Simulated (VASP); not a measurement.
# Bi (C2/c) in VASP: single point with r2SCAN

Aim: the single point of Bi with r2SCAN.

Everything below comes from runs of VASP 6.6.1. Logs are shortened: lines on timing, memory, paths and dates and some standing lists are left out, and cuts for length are marked.

## Step 1: The cell of the first run

The structure is monoclinic, space group C2/c (No. 15). The conventional cell has a = 4.540 Å, b = 7.862 Å, c = 11.832 Å, α = 90.00°, β = 92.58°, γ = 90.00°.

## Step 2: Single point, r2SCAN (strain +0.0450 x Voigt [0, 0, 0, 0, 1, 0])

POSCAR reads:

```
Bi
1.0
    4.5390002997      0.0000000000      0.1021275067
   -2.2695001499      3.9308895673     -0.0510637534
    0.2661525000      0.0000000000     11.8290000000
Bi
2
Direct
    0.3333333333      0.6666666667      0.2500000000
    0.6666666667      0.3333333333      0.7500000000
```

INCAR.step1 reads:

```
PREC = Accurate
ENCUT = 520
ISMEAR = 0
SIGMA = 0.15
LREAL = F
LASPH = T
NELM = 80
NBANDS = 22
GGA = PE
ALGO = Normal
EDIFF = 1E-4
LWAVE = T
LCHARG = F
```

INCAR.step2 reads:

```
PREC = Accurate
ENCUT = 520
EDIFF = 1E-6
ISMEAR = 0
SIGMA = 0.15
LREAL = F
LASPH = T
NELM = 80
ALGO = Normal
ISIF = 2
LWAVE = F
LCHARG = F
METAGGA = R2SCAN
LMIXTAU = T
NBANDS = 22
ISTART = 1
```

KPOINTS reads:

```
Automatic mesh
0
Gamma
  12 12 4
```

Potentials or basis: VASP PAW PBE potentials, release 64 (Bi_d).

On the command line:

```
$ cat potpaw_PBE.64/Bi_d/POTCAR > POTCAR
$ cp INCAR.step1 INCAR
$ mpirun -np 1 vasp_std > vasp.out
$ cp INCAR.step2 INCAR
$ mpirun -np 1 vasp_std > vasp.out
```

OUTCAR:

```text
PREC = Accurate
   ENCUT = 520
   EDIFF = 1E-6
   ISMEAR = 0
   LREAL = F
   LASPH = T
   NELM = 80
   ISIF = 2
   METAGGA = R2SCAN
   ISTART = 1

 ion  position               nearest neighbor table
   1  0.333  0.667  0.250-
   2  0.667  0.333  0.750-

  LATTYP: Found a base centered monoclinic cell.
 ALAT       =     4.5401490888
 B/A-ratio  =     1.7316125486
 C/A-ratio  =     2.6060804624
 COS(beta)  =    -0.0449772303

  Lattice vectors:

 A1 = (  -2.2695001499,   3.9308895673,  -0.0510637534)
 A2 = (  -2.2695001498,  -3.9308895673,  -0.0510637533)
 A3 = (   0.2661525000,   0.0000000000,  11.8290000000)

Analysis of symmetry for initial positions (statically):
=====================================================================
 Subroutine PRICEL returns:
 Original cell was already a primitive cell.

 Routine SETGRP: Setting up the symmetry group for a
 base centered monoclinic supercell.

 Subroutine GETGRP returns: Found  4 space group operations
 (whereof  2 operations were pure point group operations)
 out of a pool of  4 trial point group operations.

The static configuration has the point symmetry S_2 .
 The point group associated with its full space group is C_2h.

Analysis of symmetry for dynamics (positions and initial velocities):
=====================================================================
 Subroutine PRICEL returns:
 Original cell was already a primitive cell.

 Routine SETGRP: Setting up the symmetry group for a
 base centered monoclinic supercell.

 Subroutine GETGRP returns: Found  4 space group operations
 (whereof  2 operations were pure point group operations)
 out of a pool of  4 trial point group operations.

The dynamic configuration has the point symmetry S_2 .
 The point group associated with its full space group is C_2h.

 Subroutine INISYM returns: Found  4 space group operations
 (whereof  2 operations are pure point group operations),
 and found     1 'primitive' translations

----------------------------------------------------------------------------------------

                                     Primitive cell

  volume of cell :     210.9498

  direct lattice vectors                    reciprocal lattice vectors
     4.539000300  0.000000000  0.102127507     0.220424420  0.127197672 -0.004959549
    -2.269500150  3.930889567 -0.051063753     0.000000000  0.254395343  0.000000000
     0.266152500  0.000000000 11.829000000    -0.001903068  0.000000000  0.084580819

  length of vectors
     4.540149089  4.539287524 11.831993837     0.254540310  0.254395343  0.084602226

  position of ions in fractional coordinates (direct lattice)
     0.333333333  0.666666667  0.250000000
     0.666666667  0.333333333  0.750000000

  ion indices of the primitive-cell ions
   primitive index   ion index
                 1           1
                 2           2

----------------------------------------------------------------------------------------

 KPOINTS: Automatic mesh

Automatic generation of k-mesh.
 Grid dimensions read from file:
 generate k-points for:   12   12    4

 Generating k-lattice:

  Cartesian coordinates                     Fractional coordinates (reciprocal lattice)
     0.018368702  0.010599806 -0.000413296     0.083333333  0.000000000 -0.000000000
     0.000000000  0.021199612  0.000000000     0.000000000  0.083333333  0.000000000
    -0.000475767  0.000000000  0.021145205     0.000000000 -0.000000000  0.250000000

  Length of vectors
     0.021211693  0.021199612  0.021150556

  Shift w.r.t. Gamma in fractional coordinates (k-lattice)
     0.000000000  0.000000000  0.000000000

 Subroutine IBZKPT returns following result:
 ===========================================

 Found    164 irreducible k-points:

 Following reciprocal coordinates:
            Coordinates               Weight
  0.000000  0.000000  0.000000      1.000000
  0.083333 -0.000000  0.000000      4.000000
  0.166667 -0.000000  0.000000      4.000000
  0.250000 -0.000000  0.000000      4.000000
  0.333333 -0.000000  0.000000      4.000000
  0.416667 -0.000000  0.000000      4.000000
[... 16 lines left out ...]
  0.333333  0.166667  0.000000      4.000000
  0.416667  0.166667  0.000000      4.000000
 [... further k-points ...]
   k-points           NKPTS =    164   k-points in BZ     NKDIM =    164   number of bands    NBANDS=     22
   number of dos      NEDOS =    301   number of ions     NIONS =      2
   total plane-waves  NPLWV = 116640
   dimension x,y,z NGX =    36 NGY =   36 NGZ =   90
   dimension x,y,z NGXF=    72 NGYF=   72 NGZF=  180
   ions per type =               2
   NGX,Y,Z   is equivalent  to a cutoff of  13.18, 13.18, 12.65 a.u.
   NGXF,Y,Z  is equivalent  to a cutoff of  26.36, 26.37, 25.29 a.u.
 SYSTEM =  unknown system
   PREC   = accura    normal or accurate (medium, high low for compatibility)
   ISTART =      1    job   : 0-new  1-cont  2-samecut
   ICHARG =      0    charge: 1-file 2-atom 10-const
   ISPIN  =      1    spin polarized calculation?
   LNONCOLLINEAR =      F non collinear calculations
   LSORBIT =      F    spin-orbit coupling
   LASPH  =      T    aspherical Exc in radial PAW
   ENCUT  =  520.0 eV  38.22 Ry    6.18 a.u.   8.44  8.44 22.00*2*pi/ulx,y,z
   NELM   =     80;   NELMIN=  2; NELMDL=  0     # of ELM steps
   EDIFF  = 0.1E-05   stopping-criterion for ELM
   LREAL  =      F    real-space projection
   EDIFFG = 0.1E-04   stopping-criterion for IOM
   NSW    =      0    number of steps for IOM
   IBRION =     -1    ionic relax: 0-MD 1-quasi-New 2-CG
   NFREE  =      0    steps in history (QN), initial steepest desc. (CG)
   ISIF   =      2    stress and relaxation
   ISYM   =      2    0-nonsym 1-usesym 2-fastsym
   POTIM  = 0.5000    time-step for ionic-motion
   TEBEG  =    0.0;   TEEND  =   0.0 temperature during run
   PSTRESS=    0.0 pullay stress
   NELECT =      30.0000    total number of electrons
   NUPDOWN=      -1.0000    fix difference up-down
   EMIN   =  10.00;   EMAX   =-10.00  energy-range for DOS
   EFERMI =   0.00;   METHOD = LEGACY
   ISMEAR =     0;   SIGMA  =   0.15  broadening in eV -4-tet -1-fermi 0-gaus
   EFERMI_NEDOS =   21; number of points for ismear=-14 and -15
   IALGO  =     38    algorithm
   IMIX   =      4    mixing-type and parameters
     AMIX     =   0.40;   BMIX     =  1.00
     AMIX_MAG =   1.60;   BMIX_MAG =  1.00
  volume/ion in A,a.u.               =     105.47       711.78
  Fermi-wavevector in a.u.,A,eV,Ry     =   0.854520  1.614809  9.935033  0.730204
  Thomas-Fermi vector in A             =   1.971129
   LORBIT       =      0    0 simple, 1 ext, 2 COOP (PROOUT), +10 PAW based schemes
   METAGGA = R2SCAN    functional components
   LHFCALC =     F    Hartree Fock is set to
   AEXX    =    0.0000 exact exchange contribution
   IVDW    =     0    specifies the selected vdW correction
   LEPSILON=     F    determine dielectric tensor
   LRPA    =     F    only Hartree local field effects (RPA)
 non-spin polarized calculation
 Gauss-broadening in eV      SIGMA  =   0.15
  energy-cutoff  :      520.00
  volume of cell :      210.95
 maximum number of plane-waves:      5742
 NGX is ok and might be reduce to    36

 number of electron      29.9999994 magnetization

 Free energy of the ion-electron system (eV)
  ---------------------------------------------------
  ext. energy  EPLUGINS =         0.00000000
  ---------------------------------------------------
  free energy    TOTEN  =      -111.88501361 eV

  energy without entropy =     -111.79261837  energy(sigma->0) =     -111.83881599

 E-fermi :  -1.2171     XC(G=0):  -5.6473

 val. band max:       -1.2172504556   @ k =  -0.4167   0.0000   0.2500
 cond. band min:      -1.2157914012   @ k =  -0.3333   0.0000   0.2500
 fundamental gap:      0.0014590544
 Fermi energy:        -1.2171073248

 k-point     1 :       0.0000    0.0000    0.0000
  band No.  band energies     occupation
      1     -24.7218      2.00000
      2     -24.7218      2.00000
      3     -24.7217      2.00000
      4     -24.7217      2.00000
      5     -24.6897      2.00000
      6     -24.6897      2.00000
[... 14 lines left out ...]
     21       4.9406      0.00000
     22       4.9691      0.00000

 k-point     2 :       0.0833   -0.0000    0.0000
  band No.  band energies     occupation
      1     -24.7217      2.00000
      2     -24.7217      2.00000
      3     -24.7212      2.00000
      4     -24.7212      2.00000
      5     -24.6899      2.00000
      6     -24.6899      2.00000
[... 14 lines left out ...]
     21       4.9470      0.00000
     22       5.2137      0.00000

 k-point     3 :       0.1667   -0.0000    0.0000
  band No.  band energies     occupation
      1     -24.7217      2.00000
      2     -24.7217      2.00000
      3     -24.7196      2.00000
      4     -24.7196      2.00000
      5     -24.6904      2.00000
      6     -24.6904      2.00000
[... 14 lines left out ...]
     21       4.9387      0.00000
     22       5.6825      0.00000

 k-point     4 :       0.2500   -0.0000    0.0000
  band No.  band energies     occupation
      1     -24.7217      2.00000
      2     -24.7217      2.00000
      3     -24.7175      2.00000
      4     -24.7175      2.00000
      5     -24.6911      2.00000
      6     -24.6911      2.00000
[... 14 lines left out ...]
     21       5.0402      0.00000
     22       5.5254      0.00000

 k-point     5 :       0.3333   -0.0000    0.0000
  band No.  band energies     occupation
      1     -24.7218      2.00000
      2     -24.7218      2.00000
      3     -24.7154      2.00000
      4     -24.7154      2.00000
      5     -24.6918      2.00000
      6     -24.6918      2.00000
[... 417 lines left out ...]
 k-point    22 :       0.2500    0.1667    0.0000
  band No.  band energies     occupation
      1     -24.7206      2.00000
      2     -24.7206      2.00000
      3     -24.7157      2.00000
      4     -24.7157      2.00000
      5     -24.6918      2.00000
      6     -24.6918      2.00000
[... 14 lines left out ...]
     21       5.3201      0.00000
     22       5.8556      0.00000

 k-point    23 :       0.3333    0.1667    0.0000
  band No.  band energies     occupation
      1     -24.7203      2.00000
      2     -24.7203      2.00000
      3     -24.7147      2.00000
      4     -24.7147      2.00000
      5     -24.6922      2.00000
      6     -24.6921      2.00000
[... 14 lines left out ...]
     21       4.9758      0.00000
     22       5.5558      0.00000

 k-point    24 :       0.4167    0.1667    0.0000
  band No.  band energies     occupation
      1     -24.7202      2.00000
      2     -24.7202      2.00000
      3     -24.7143      2.00000
      4     -24.7143      2.00000
      5     -24.6923      2.00000
      6     -24.6923      2.00000
[... 14 lines left out ...]
     21       4.9517      0.00000
     22       5.2799      0.00000

 [... further k-points ...]
[... 5 lines left out ...]
  --------------------------------------------------------------------------------------
  -------------------------------------------------------------------------------------
  Total       -6.5784500     -6.5872754     -0.6236035      0.0000000      0.0000000     -0.1148777
  in kB      -49.9637458    -50.0307752     -4.7363083      0.0000000      0.0000000     -0.8725035
  external PRESSURE =     -34.9102764 kB  Pullay stress =       0.0000000 kB

 VOLUME and BASIS-vectors are now :
 -----------------------------------------------------------------------------
  energy-cutoff  :      520.00
  volume of cell :      210.95
      direct lattice vectors                 reciprocal lattice vectors
     4.539000300  0.000000000  0.102127507     0.220424420  0.127197672 -0.004959549
    -2.269500150  3.930889567 -0.051063753     0.000000000  0.254395343  0.000000000
     0.266152500  0.000000000 11.829000000    -0.001903068  0.000000000  0.084580819

 POSITION                                       TOTAL-FORCE (eV/Angst)
 -----------------------------------------------------------------------------------
      0.06654      2.62059      2.95725         0.000000     -0.000518      0.000000
      2.46911      1.31030      8.92281        -0.000000      0.000518     -0.000000
 -----------------------------------------------------------------------------------
    total drift:                               -0.000000      0.000000     -0.000000

  FREE ENERGIE OF THE ION-ELECTRON SYSTEM (eV)
  ---------------------------------------------------
  free  energy   TOTEN  =      -111.8850136084 eV

  energy  without entropy=     -111.7926183728  energy(sigma->0) =     -111.83881599
```

Wall time 51 min (1 thread of Oxide Virtual Turin-like, shared host); peak memory 0.75 GiB.

What came out:

- Free energy: -111.8850 eV
- Pressure: -3.5 GPa
- Band gap on the k mesh: zero (bands 15 and 16 overlap by 2.26 eV)

Stress tensor (GPa, compression positive):
```
-5.00  0.00 -0.09
 0.00 -5.00  0.00
-0.09  0.00 -0.47
```

Caveat: the cell differs from its parent crystal (strain +0.0450 x Voigt [0, 0, 0, 0, 1, 0]); the cell stands under tension; the PAW data sets were made with another functional, which shifts forces and pressure a little; spin-orbit coupling is left out, which moves the levels of the heavy elements.
